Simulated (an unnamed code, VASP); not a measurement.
BN in VASP and in the unnamed code

```
B N
1.0
    -2.54397    0.00000    0.00000
    -1.27198   -2.20314    0.00000
    -2.86196   -1.65235   12.62323
B N
6 6
Direct
  0.61985 0.61985 0.06242
  0.36985 0.36985 0.39575
  0.11985 0.11985 0.72908
  0.66152 0.66152 0.89575
  0.16152 0.16152 0.22908
  0.91152 0.91152 0.56242
  0.96350 0.96350 0.93755
  0.46350 0.46350 0.27088
  0.21350 0.21350 0.60422
  0.75517 0.75517 0.77088
  0.25517 0.25517 0.10422
  0.00517 0.00517 0.43755
```

Alike in both runs: task single point; functional r2SCAN; k mesh 10 × 10 × 2; occupations gaussian, width 0.05 eV; no spin polarisation.

|  | VASP | unnamed code |
| --- | --- | --- |
| version | VASP 6.6.1 | unnamed code |
| potentials or method | VASP PAW PBE potentials, release 64 (B, N) | scalar-relativistic, plane waves, PAW |
| plane-wave cutoff (eV) | 520 | 500 |
| valence electrons in the cell | 48 | 48 |

VASP gave:

| Item | Value |
| --- | --- |
| gap on the k mesh at the Fermi level (eV) | 2.99 |
| least direct gap on the mesh (eV) | 4.33 |
| pressure (GPa) | 1.0 |
| traceless stress, the component that is largest in VASP (GPa) | 7.66 |
| rms of the force components (eV/Å) | 0.548 |

Problem. What did the unnamed code give for the same quantities?

Solution. gap on the k mesh at the Fermi level (eV): 2.99; least direct gap on the mesh (eV): 4.34; pressure (GPa): 0.0; traceless stress, the component that is largest in VASP (GPa): 7.74; rms of the force components (eV/Å): 0.553.

VASP's potentials were made for PBE, not for r2SCAN. Atom by atom the forces differ by 0.007 eV/Å (rms over components).

Time and hardware:

|  | VASP | unnamed code |
| --- | --- | --- |
| wall time | not given | 7.4 s |
| run on | 1 core | 2 threads |
| processor | Intel Xeon 6975P-C (Granite Rapids) | Intel Xeon 6975P-C (Granite Rapids) |
| launch command | `mpirun -np 1 vasp_std > vasp.out` | `dft run input.yaml --threads 2 --pin off --max-ram 5120MiB --backend cpu --events-out ev --progress --plain --runs-dir out` |

Each time is that of a single run on a shared host, so it is rough. A run may also have computed things that aren't shown. The unnamed code was a development build. These times show the scale of the cost.
